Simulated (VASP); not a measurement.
# AgPt3 (Pm-3m) in VASP: a series of runs, part 2 of 2

VASP 6.6.1. Earlier steps stand in the parts before.

## Step 3: Single point, LDA

This run uses another cell than the first one, of 28.07 Å³/atom.

Input file INCAR:

```
ALGO = Normal
EDIFF = 1E-6
ENCUT = 500
GGA = CA
GGA_COMPAT = False
ISIF = 2
ISMEAR = 1
LASPH = True
LCHARG = False
LREAL = False
LWAVE = False
NBANDS = 28
NELM = 120
PREC = Accurate
SIGMA = 0.1
```

Input file KPOINTS:

```
k-points
0
Gamma
  4 4 4
```

Input file POSCAR:

```
AgPt3
1.0
    4.8240281339      0.0000000000      0.0000000000
    0.0000000000      4.8240281339      0.0000000000
    0.0000000000      0.0000000000      4.8240281339
Ag Pt
1 3
Direct
    0.0000000000      0.0000000000      0.0000000000
    0.5000000000      0.0000000000      0.0000000000
    0.0000000000      0.0000000000      0.5000000000
    0.0000000000      0.5000000000      0.0000000000
```

Potentials or basis: VASP PAW LDA potentials, release 64 (Ag, Pt).

On the command line:

```sh
$ cat potpaw_LDA.64/Ag/POTCAR potpaw_LDA.64/Pt/POTCAR > POTCAR
$ mpirun -np 1 vasp_std > vasp.out
```

OUTCAR:

```text
EDIFF = 1E-6
   ENCUT = 500
   GGA = CA
   ISIF = 2
   ISMEAR = 1
   LASPH = True
   LREAL = False
   NELM = 120
   PREC = Accurate

 ion  position               nearest neighbor table
   1  0.000  0.000  0.000-   2 2.41   3 2.41   4 2.41   3 2.41   4 2.41   2 2.41
   2  0.500  0.000  0.000-   1 2.41   1 2.41   4 3.41   3 3.41   4 3.41   3 3.41   3 3.41   4 3.41
                             3 3.41   4 3.41
   3  0.000  0.000  0.500-   1 2.41   1 2.41   4 3.41   2 3.41   2 3.41   4 3.41   4 3.41   4 3.41
                             2 3.41   2 3.41
   4  0.000  0.500  0.000-   1 2.41   1 2.41   3 3.41   3 3.41   2 3.41   2 3.41   3 3.41   3 3.41
                             2 3.41   2 3.41

  LATTYP: Found a simple cubic cell.
 ALAT       =     4.8240281339

  Lattice vectors:

 A1 = (   4.8240281339,   0.0000000000,   0.0000000000)
 A2 = (   0.0000000000,   4.8240281339,   0.0000000000)
 A3 = (   0.0000000000,   0.0000000000,   4.8240281339)

Analysis of symmetry for initial positions (statically):
=====================================================================
 Subroutine PRICEL returns:
 Original cell was already a primitive cell.

 Routine SETGRP: Setting up the symmetry group for a
 simple cubic supercell.

 Subroutine GETGRP returns: Found 48 space group operations
 (whereof 48 operations were pure point group operations)
 out of a pool of 48 trial point group operations.

The static configuration has the point symmetry O_h .

Analysis of symmetry for dynamics (positions and initial velocities):
=====================================================================
 Subroutine PRICEL returns:
[... 111 lines left out ...]
   EMIN   =  10.00;   EMAX   =-10.00  energy-range for DOS
   EFERMI =   0.00;   METHOD = LEGACY
   ISMEAR =     1;   SIGMA  =   0.10  broadening in eV -4-tet -1-fermi 0-gaus
   EFERMI_NEDOS =   21; number of points for ismear=-14 and -15
   IALGO  =     38    algorithm
   IMIX   =      4    mixing-type and parameters
     AMIX     =   0.40;   BMIX     =  1.00
     AMIX_MAG =   1.60;   BMIX_MAG =  1.00
  volume/ion in A,a.u.               =      28.07       189.39
  Fermi-wavevector in a.u.,A,eV,Ry     =   1.170199  2.211355 18.631342  1.369365
  Thomas-Fermi vector in A             =   2.306661
   LORBIT       =      0    0 simple, 1 ext, 2 COOP (PROOUT), +10 PAW based schemes
   GGA     = CA    functional components
   LHFCALC =     F    Hartree Fock is set to
   AEXX    =    0.0000 exact exchange contribution
   IVDW    =     0    specifies the selected vdW correction
   LEPSILON=     F    determine dielectric tensor
   LRPA    =     F    only Hartree local field effects (RPA)
 non-spin polarized calculation
 Methfessel and Paxton  Order N= 1 SIGMA  =   0.10
  energy-cutoff  :      500.00
  volume of cell :      112.26
 maximum number of plane-waves:      2897
 NGX is ok and might be reduce to    36

 number of electron      40.9999993 magnetization

 Free energy of the ion-electron system (eV)
  ---------------------------------------------------
  ext. energy  EPLUGINS =         0.00000000
  ---------------------------------------------------
  free energy    TOTEN  =       -16.43362835 eV

  energy without entropy =      -16.43078356  energy(sigma->0) =      -16.43268008

 E-fermi :   2.2956     XC(G=0):  -9.6587

 val. band max:        2.2730192665   @ k =   0.2500   0.2500   0.2500
 cond. band min:       2.3170721849   @ k =   0.5000   0.2500   0.0000
 fundamental gap:      0.0440529184
 Fermi energy:         2.2956194531

 k-point     1 :       0.0000    0.0000    0.0000
  band No.  band energies     occupation
      1      -4.5151      2.00000
      2      -4.5151      2.00000
      3      -4.1960      2.00000
      4      -3.4939      2.00000
      5      -3.4939      2.00000
      6      -3.4939      2.00000
[... 299 lines left out ...]
     27       5.6012      0.00000
     28      10.1976      0.00000

------------------------ aborting loop because EDIFF is reached ----------------------------------------

  FORCE on cell =-STRESS in cart. coord.  units (eV):
  Direction    XX          YY          ZZ          XY          YZ          ZX
  --------------------------------------------------------------------------------------
  -------------------------------------------------------------------------------------
  Total        0.0269217      0.0269217      0.0269217      0.0000000      0.0000000      0.0000000
  in kB        0.3842228      0.3842228      0.3842228      0.0000000      0.0000000      0.0000000
  external PRESSURE =       0.3842228 kB  Pullay stress =       0.0000000 kB

 VOLUME and BASIS-vectors are now :
 -----------------------------------------------------------------------------
  energy-cutoff  :      500.00
  volume of cell :      112.26
      direct lattice vectors                 reciprocal lattice vectors
     4.824028134  0.000000000  0.000000000     0.207295640  0.000000000  0.000000000
     0.000000000  4.824028134  0.000000000     0.000000000  0.207295640  0.000000000
     0.000000000  0.000000000  4.824028134     0.000000000  0.000000000  0.207295640

 POSITION                                       TOTAL-FORCE (eV/Angst)
 -----------------------------------------------------------------------------------
      0.00000      0.00000      0.00000         0.000000      0.000000      0.000000
      2.41201      0.00000      0.00000         0.000000      0.000000      0.000000
      0.00000      0.00000      2.41201         0.000000      0.000000      0.000000
      0.00000      2.41201      0.00000         0.000000      0.000000      0.000000
 -----------------------------------------------------------------------------------
    total drift:                                0.000000      0.000000     -0.000000

  FREE ENERGIE OF THE ION-ELECTRON SYSTEM (eV)
  ---------------------------------------------------
  free  energy   TOTEN  =       -16.4336283464 eV

  energy  without entropy=      -16.4307835600  energy(sigma->0) =      -16.43268008
```

OSZICAR:

```text
N       E                     dE             d eps       ncg     rms          rms(c)
DAV:   1     0.227878610443E+03    0.22788E+03   -0.18590E+04   560   0.124E+03
DAV:   2    -0.880104115415E+01   -0.23668E+03   -0.22481E+03   628   0.271E+02
DAV:   3    -0.176340744878E+02   -0.88330E+01   -0.85772E+01   608   0.483E+01
DAV:   4    -0.177500896393E+02   -0.11602E+00   -0.11588E+00   612   0.593E+00
DAV:   5    -0.177525257595E+02   -0.24361E-02   -0.24360E-02   608   0.892E-01    0.166E+01
DAV:   6    -0.166446147842E+02    0.11079E+01   -0.76086E+00   592   0.247E+01    0.134E+01
DAV:   7    -0.164727959667E+02    0.17182E+00   -0.10331E+00   576   0.109E+01    0.615E+00
DAV:   8    -0.164368405243E+02    0.35955E-01   -0.52661E-02   584   0.238E+00    0.218E+00
DAV:   9    -0.164336581408E+02    0.31824E-02   -0.26277E-03   620   0.308E-01    0.119E-01
DAV:  10    -0.164336299402E+02    0.28201E-04   -0.21559E-04   600   0.971E-02    0.533E-02
DAV:  11    -0.164336322246E+02   -0.22844E-05   -0.62274E-05   580   0.576E-02    0.252E-02
DAV:  12    -0.164336284586E+02    0.37661E-05   -0.10181E-05   604   0.352E-02    0.755E-03
DAV:  13    -0.164336283464E+02    0.11215E-06   -0.13916E-06   332   0.734E-03
   1 F= -.16433628E+02 E0= -.16432680E+02  d E =-.284479E-02
```

Run time: 25 s. Hardware: 1 thread of Intel Xeon 8481C, shared host; peak memory 0.18 GiB.

Results:

| Item | Value |
| --- | --- |
| Free energy | -16.4336 eV |
| Pressure | 0.0 GPa |
| Band gap on the k mesh | zero (an odd number of electrons rules out a gap without spin polarisation) |

Levels at points of the mesh, in eV from the Fermi level:
| k point | band 17 | band 18 | band 19 | band 20 | band 21 | band 22 | band 23 | band 24 | band 25 | band 26 |
| --- | --- | --- | --- | --- | --- | --- | --- | --- | --- | --- |
| (0.00, 0.00, 0.00) | -0.19 | -0.19 | 0.16 | 0.81 | 0.81 | 2.38 | 2.38 | 2.38 | 5.01 | 5.01 |
| (0.50, 0.00, 0.00) | -0.52 | -0.47 | -0.36 | -0.36 | -0.19 | 0.74 | 4.27 | 4.27 | 5.09 | 7.04 |
| (0.50, 0.50, 0.00) | -0.64 | -0.44 | -0.44 | -0.27 | -0.25 | 0.67 | 0.67 | 2.99 | 6.60 | 7.45 |
| (0.50, 0.50, 0.50) | -0.28 | -0.28 | -0.08 | -0.08 | -0.08 | 1.60 | 1.60 | 1.60 | 3.31 | 3.31 |

Caveat: spin-orbit coupling is left out, which moves the levels of the heavy elements.

The gap in the log of VASP goes by the Fermi energy; the results here count the filled bands.